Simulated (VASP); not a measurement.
# SnO (P4/nmm) in VASP: a series of runs

Aim: see how the results for SnO move with the level of theory and the settings. Levels: b88 exchange, pbe correlation, revPBE+D4, PBE. Tasks: single point.

Everything below comes from runs of VASP 6.6.1. Logs are shortened: lines on timing, memory, paths and dates and some standing lists are left out, and cuts for length are marked.

## Step 1: The cell of the first run

It takes space group P4/nmm (No. 129, tetragonal). The conventional cell has a = 3.864 Å, b = 3.864 Å, c = 4.951 Å, α = 90.00°, β = 90.00°, γ = 90.00°. Sn (site symmetry 4mm) has 4 O at 2.26 Å within 3.0 Å. O (site symmetry -4m2) has 4 Sn at 2.26 Å and 4 O at 2.73 Å within 3.0 Å.

## Step 2: Single point, b88 exchange, pbe correlation

INCAR reads:

```
SYSTEM = SnO
ALGO = Normal
EDIFF = 1E-6
ENCUT = 1340
GGA = LIBXC
GGA_COMPAT = .FALSE.
ISIF = 2
ISMEAR = -1
LASPH = .TRUE.
LCHARG = .FALSE.
LIBXC1 = GGA_X_B88
LIBXC2 = GGA_C_PBE
LREAL = .FALSE.
LWAVE = .FALSE.
NBANDS = 28
NELM = 120
PREC = Accurate
SIGMA = 0.05
```

KPOINTS reads:

```
k-points
0
G
  7 7 6
  0 0 0
```

POSCAR reads:

```
SnO
1.0
    3.8638811754      0.0000000000      0.0000000000
    0.0000000000      3.8638811754      0.0000000000
    0.0000000000      0.0000000000      4.9512221655
Sn O
2 2
Direct
    0.5000000000      0.0000000000      0.7646261400
    0.0000000000      0.5000000000      0.2353738600
    0.0000000000      0.0000000000      0.0000000000
    0.5000000000      0.5000000000      0.0000000000
```

Potentials or basis: VASP PAW PBE potentials, release 64 (Sn_d, O_h).

Run with:

```
cat potpaw_PBE.64/Sn_d/POTCAR potpaw_PBE.64/O_h/POTCAR > POTCAR
mpirun -np 1 vasp_std > vasp.out
```

OUTCAR:

```text
SYSTEM = SnO
   EDIFF = 1E-6
   ENCUT = 1340
   GGA = LIBXC
   ISIF = 2
   ISMEAR = -1
   LASPH = .TRUE.
   LREAL = .FALSE.
   NELM = 120
   PREC = Accurate

 ion  position               nearest neighbor table
   1  0.500  0.000  0.765-   3 2.26   4 2.26   4 2.26   3 2.26   2 3.59   2 3.59   2 3.59   2 3.59

   2  0.000  0.500  0.235-   3 2.26   4 2.26   3 2.26   4 2.26   1 3.59   1 3.59   1 3.59   1 3.59

   3  0.000  0.000  0.000-   1 2.26   2 2.26   2 2.26   1 2.26
   4  0.500  0.500  0.000-   1 2.26   2 2.26   1 2.26   2 2.26

  LATTYP: Found a simple tetragonal cell.
 ALAT       =     3.8638811754
 C/A-ratio  =     1.2814116016

  Lattice vectors:

 A1 = (   3.8638811754,   0.0000000000,   0.0000000000)
 A2 = (   0.0000000000,   3.8638811754,   0.0000000000)
 A3 = (   0.0000000000,   0.0000000000,   4.9512221655)

Analysis of symmetry for initial positions (statically):
=====================================================================
 Subroutine PRICEL returns:
 Original cell was already a primitive cell.

 Routine SETGRP: Setting up the symmetry group for a
 simple tetragonal supercell.

 Subroutine GETGRP returns: Found 16 space group operations
 (whereof  8 operations were pure point group operations)
 out of a pool of 16 trial point group operations.

The static configuration has the point symmetry D_2d.
 The point group associated with its full space group is D_4h.

Analysis of symmetry for dynamics (positions and initial velocities):
=====================================================================
 Subroutine PRICEL returns:
 Original cell was already a primitive cell.

 Routine SETGRP: Setting up the symmetry group for a
 simple tetragonal supercell.

 Subroutine GETGRP returns: Found 16 space group operations
 (whereof  8 operations were pure point group operations)
 out of a pool of 16 trial point group operations.

The dynamic configuration has the point symmetry D_2d.
 The point group associated with its full space group is D_4h.

 Subroutine INISYM returns: Found 16 space group operations
 (whereof  8 operations are pure point group operations),
 and found     1 'primitive' translations

----------------------------------------------------------------------------------------

                                     Primitive cell

  volume of cell :      73.9197

  direct lattice vectors                    reciprocal lattice vectors
     3.863881175  0.000000000  0.000000000     0.258807131  0.000000000  0.000000000
     0.000000000  3.863881175  0.000000000     0.000000000  0.258807131  0.000000000
     0.000000000  0.000000000  4.951222165     0.000000000  0.000000000  0.201970335

  length of vectors
     3.863881175  3.863881175  4.951222165     0.258807131  0.258807131  0.201970335

  position of ions in fractional coordinates (direct lattice)
     0.500000000  0.000000000  0.764626140
     0.000000000  0.500000000  0.235373860
     0.000000000  0.000000000  0.000000000
     0.500000000  0.500000000  0.000000000

  ion indices of the primitive-cell ions
   primitive index   ion index
                 1           1
                 2           2
                 3           3
                 4           4

----------------------------------------------------------------------------------------

 KPOINTS: k-points

Automatic generation of k-mesh.
 Grid dimensions read from file:
 generate k-points for:    7    7    6

 Generating k-lattice:

  Cartesian coordinates                     Fractional coordinates (reciprocal lattice)
     0.036972447  0.000000000  0.000000000     0.142857143  0.000000000  0.000000000
     0.000000000  0.036972447  0.000000000     0.000000000  0.142857143  0.000000000
     0.000000000  0.000000000  0.033661723     0.000000000  0.000000000  0.166666667

  Length of vectors
     0.036972447  0.036972447  0.033661723

  Shift w.r.t. Gamma in fractional coordinates (k-lattice)
     0.000000000  0.000000000  0.000000000

 Subroutine IBZKPT returns following result:
 ===========================================

 Found     40 irreducible k-points:

 Following reciprocal coordinates:
            Coordinates               Weight
  0.000000  0.000000  0.000000      1.000000
  0.142857  0.000000  0.000000      4.000000
  0.285714  0.000000  0.000000      4.000000
  0.428571  0.000000  0.000000      4.000000
  0.142857  0.142857  0.000000      4.000000
  0.285714  0.142857  0.000000      8.000000
[... 16 lines left out ...]
  0.285714  0.000000  0.333333      8.000000
  0.428571  0.000000  0.333333      8.000000
 [... further k-points ...]
   k-points           NKPTS =     40   k-points in BZ     NKDIM =     40   number of bands    NBANDS=     28
   number of dos      NEDOS =    301   number of ions     NIONS =      4
   total plane-waves  NPLWV = 138240
   dimension x,y,z NGX =    48 NGY =   48 NGZ =   60
   dimension x,y,z NGXF=    96 NGYF=   96 NGZF=  120
   ions per type =               2   2
   NGX,Y,Z   is equivalent  to a cutoff of  20.65, 20.65, 20.15 a.u.
   NGXF,Y,Z  is equivalent  to a cutoff of  41.30, 41.30, 40.29 a.u.
 SYSTEM =  SnO
   PREC   = accura    normal or accurate (medium, high low for compatibility)
   ISTART =      0    job   : 0-new  1-cont  2-samecut
   ICHARG =      2    charge: 1-file 2-atom 10-const
   ISPIN  =      1    spin polarized calculation?
   LNONCOLLINEAR =      F non collinear calculations
   LSORBIT =      F    spin-orbit coupling
   LASPH  =      T    aspherical Exc in radial PAW
   ENCUT  = 1340.0 eV  98.49 Ry    9.92 a.u.  11.53 11.53 14.78*2*pi/ulx,y,z
   NELM   =    120;   NELMIN=  2; NELMDL= -5     # of ELM steps
   EDIFF  = 0.1E-05   stopping-criterion for ELM
   LREAL  =      F    real-space projection
   EDIFFG = 0.1E-04   stopping-criterion for IOM
   NSW    =      0    number of steps for IOM
   IBRION =     -1    ionic relax: 0-MD 1-quasi-New 2-CG
   NFREE  =      0    steps in history (QN), initial steepest desc. (CG)
   ISIF   =      2    stress and relaxation
   ISYM   =      2    0-nonsym 1-usesym 2-fastsym
   POTIM  = 0.5000    time-step for ionic-motion
   TEBEG  =    0.0;   TEEND  =   0.0 temperature during run
   PSTRESS=    0.0 pullay stress
   NELECT =      40.0000    total number of electrons
   NUPDOWN=      -1.0000    fix difference up-down
   EMIN   =  10.00;   EMAX   =-10.00  energy-range for DOS
   EFERMI =   0.00;   METHOD = LEGACY
   ISMEAR =    -1;   SIGMA  =   0.05  broadening in eV -4-tet -1-fermi 0-gaus
   EFERMI_NEDOS =   21; number of points for ismear=-14 and -15
   IALGO  =     38    algorithm
   IMIX   =      4    mixing-type and parameters
     AMIX     =   0.40;   BMIX     =  1.00
     AMIX_MAG =   1.60;   BMIX_MAG =  1.00
  volume/ion in A,a.u.               =      18.48       124.71
  Fermi-wavevector in a.u.,A,eV,Ry     =   1.334058  2.521005 24.214450  1.779712
  Thomas-Fermi vector in A             =   2.462869
   LORBIT       =      0    0 simple, 1 ext, 2 COOP (PROOUT), +10 PAW based schemes
   GGA     = LIBXC    functional components
   LHFCALC =     F    Hartree Fock is set to
   AEXX    =    0.0000 exact exchange contribution
   IVDW    =     0    specifies the selected vdW correction
   LEPSILON=     F    determine dielectric tensor
   LRPA    =     F    only Hartree local field effects (RPA)
 non-spin polarized calculation
  energy-cutoff  :     1340.00
  volume of cell :       73.92
 maximum number of plane-waves:      8281
 NGX is ok and might be reduce to    48

 number of electron      40.0000003 magnetization

 Free energy of the ion-electron system (eV)
  ---------------------------------------------------
  ext. energy  EPLUGINS =         0.00000000
  ---------------------------------------------------
  free energy    TOTEN  =       -22.20013927 eV

  energy without entropy =      -22.20005850  energy(sigma->0) =      -22.20009888

 E-fermi :   6.8315     XC(G=0): -10.0161

 val. band max:        6.5663085784   @ k =   0.0000   0.0000   0.0000
 cond. band min:       7.1031609223   @ k =   0.4286   0.4286   0.0000
 fundamental gap:      0.5368523440
 Fermi energy:         6.8314541249

 k-point     1 :       0.0000    0.0000    0.0000
  band No.  band energies     occupation
      1     -15.2125      2.00000
      2     -14.8548      2.00000
      3     -14.8530      2.00000
      4     -14.8530      2.00000
      5     -14.8226      2.00000
      6     -14.8089      2.00000
[... 20 lines left out ...]
     27      13.3919      0.00000
     28      13.8941      0.00000

 k-point     2 :       0.1429    0.0000    0.0000
  band No.  band energies     occupation
      1     -15.2018      2.00000
      2     -14.8558      2.00000
      3     -14.8498      2.00000
      4     -14.8494      2.00000
      5     -14.8241      2.00000
      6     -14.8093      2.00000
[... 20 lines left out ...]
     27      13.6363      0.00000
     28      15.2488      0.00000

 k-point     3 :       0.2857    0.0000    0.0000
  band No.  band energies     occupation
      1     -15.1723      2.00000
      2     -14.9410      2.00000
      3     -14.8404      2.00000
      4     -14.8401      2.00000
      5     -14.8272      2.00000
      6     -14.8217      2.00000
[... 20 lines left out ...]
     27      13.9926      0.00000
     28      17.3588      0.00000

 k-point     4 :       0.4286    0.0000    0.0000
  band No.  band energies     occupation
      1     -15.1232      2.00000
      2     -15.0464      2.00000
      3     -14.8327      2.00000
      4     -14.8296      2.00000
      5     -14.8275      2.00000
      6     -14.8192      2.00000
[... 578 lines left out ...]
     27      14.3407      0.00000
     28      15.4541      0.00000

 k-point    23 :       0.2857    0.0000    0.3333
  band No.  band energies     occupation
      1     -15.1703      2.00000
      2     -14.9581      2.00000
      3     -14.8494      2.00000
      4     -14.8311      2.00000
      5     -14.8272      2.00000
      6     -14.8251      2.00000
[... 20 lines left out ...]
     27      14.8294      0.00000
     28      16.8821      0.00000

 k-point    24 :       0.4286    0.0000    0.3333
  band No.  band energies     occupation
      1     -15.1285      2.00000
      2     -15.0586      2.00000
      3     -14.8517      2.00000
      4     -14.8451      2.00000
      5     -14.8210      2.00000
      6     -14.8182      2.00000
[... 20 lines left out ...]
     27      15.3971      0.00000
     28      16.2454      0.00000

 [... further k-points ...]

------------------------ aborting loop because EDIFF is reached ----------------------------------------

  FORCE on cell =-STRESS in cart. coord.  units (eV):
  Direction    XX          YY          ZZ          XY          YZ          ZX
  --------------------------------------------------------------------------------------
  -------------------------------------------------------------------------------------
  Total       -0.0794560     -0.0794560     -0.0679509      0.0000000      0.0000000      0.0000000
  in kB       -1.7221743     -1.7221743     -1.4728063      0.0000000      0.0000000      0.0000000
  external PRESSURE =      -1.6390517 kB  Pullay stress =       0.0000000 kB

 VOLUME and BASIS-vectors are now :
 -----------------------------------------------------------------------------
  energy-cutoff  :     1340.00
  volume of cell :       73.92
      direct lattice vectors                 reciprocal lattice vectors
     3.863881175  0.000000000  0.000000000     0.258807131  0.000000000  0.000000000
     0.000000000  3.863881175  0.000000000     0.000000000  0.258807131  0.000000000
     0.000000000  0.000000000  4.951222165     0.000000000  0.000000000  0.201970335

 POSITION                                       TOTAL-FORCE (eV/Angst)
 -----------------------------------------------------------------------------------
      1.93194      0.00000      3.78583         0.000000      0.000000      0.116902
      0.00000      1.93194      1.16539         0.000000      0.000000     -0.116902
      0.00000      0.00000      0.00000        -0.000000      0.000000      0.000000
      1.93194      1.93194      0.00000         0.000000      0.000000      0.000000
 -----------------------------------------------------------------------------------
    total drift:                                0.000000      0.000000     -0.000000

  FREE ENERGIE OF THE ION-ELECTRON SYSTEM (eV)
  ---------------------------------------------------
  free  energy   TOTEN  =       -22.2001392660 eV

  energy  without entropy=      -22.2000585006  energy(sigma->0) =      -22.20009888
```

Run time: 4 min. Hardware: 1 thread of AMD EPYC 7R43 (Zen 3), shared host; peak memory 0.49 GiB.

What came out:

| Item | Value |
| --- | --- |
| Free energy | -22.2001 eV |
| Pressure | -0.2 GPa |
| Largest force | 0.117 eV/Å |
| Band gap on the k mesh | 0.54 eV (least direct gap 2.01 eV) |

Forces on the atoms (eV/Å):
```
Sn   0.000  0.000  0.117
Sn   0.000  0.000 -0.117
O    0.000  0.000  0.000
O    0.000  0.000  0.000
```

Caveat: semilocal functionals underestimate gaps, and a narrow one can read as zero; the PAW data sets were made with another functional, which shifts forces and pressure a little; spin-orbit coupling is left out, which moves the levels of the heavy elements.

## Step 3: Single point, revPBE+D4

This run uses another cell than the first one, of 18.12 Å³/atom.

INCAR reads:

```
  ALGO = Normal
  EDIFF = 1E-6
  ENCUT = 1340
  GGA = RE
  GGA_COMPAT = False
  ISIF = 2
  ISMEAR = -1
  IVDW = 13
  LASPH = True
  LCHARG = False
  LREAL = False
  LWAVE = False
  NBANDS = 28
  NELM = 120
  PREC = Accurate
  SIGMA = 0.05
```

KPOINTS reads:

```
k-points
0
Gamma
  7 7 6
```

POSCAR reads:

```
SnO
1.0
    3.8389522158      0.0000000000      0.0000000000
    0.0000000000      3.8389522158      0.0000000000
    0.0000000000      0.0000000000      4.9192779074
Sn O
2 2
Direct
    0.5000000000      0.0000000000      0.7646261400
    0.0000000000      0.5000000000      0.2353738600
    0.0000000000      0.0000000000      0.0000000000
    0.5000000000      0.5000000000      0.0000000000
```

Potentials or basis: VASP PAW PBE potentials, release 64 (Sn_d, O_h).

Run with:

```
cat potpaw_PBE.64/Sn_d/POTCAR potpaw_PBE.64/O_h/POTCAR > POTCAR
mpirun -np 1 vasp_std > vasp.out
```

Run time: 7.9 min. Hardware: 1 thread of AMD EPYC 7R43 (Zen 3), shared host; peak memory 0.47 GiB.

It converged, with:

| Item | Value |
| --- | --- |
| Free energy | -23.2300 eV |
| Pressure | 0.0 GPa |
| Largest force | 0.339 eV/Å |
| Band gap on the k mesh | 0.45 eV (least direct gap 2.03 eV) |
| Dispersion energy per atom | -0.458 eV |

Forces on the atoms (eV/Å):
```
Sn   0.000  0.000 -0.339
Sn   0.000  0.000  0.339
O    0.000  0.000  0.000
O    0.000  0.000  0.000
```

Stress tensor (GPa, compression positive):
```
 0.24  0.00  0.00
 0.00  0.24  0.00
 0.00  0.00 -0.35
```

Levels at points of the mesh, in eV from the valence-band top:
| k point | band 17 | band 18 | band 19 | band 20 | band 21 | band 22 | band 23 | band 24 |
| --- | --- | --- | --- | --- | --- | --- | --- | --- |
| (0.00, 0.00, 0.00) | -3.36 | -3.06 | -3.06 | 0.00 | 2.03 | 4.35 | 4.73 | 4.73 |
| (0.00, 0.00, 0.50) | -3.23 | -3.08 | -3.08 | -2.13 | 1.77 | 3.08 | 3.08 | 3.71 |

Caveat: semilocal functionals underestimate gaps, and a narrow one can read as zero; the PAW data sets were made with another functional, which shifts forces and pressure a little; spin-orbit coupling is left out, which moves the levels of the heavy elements. A k mesh can miss the band edges.

(Continued in part 2 of 2.)
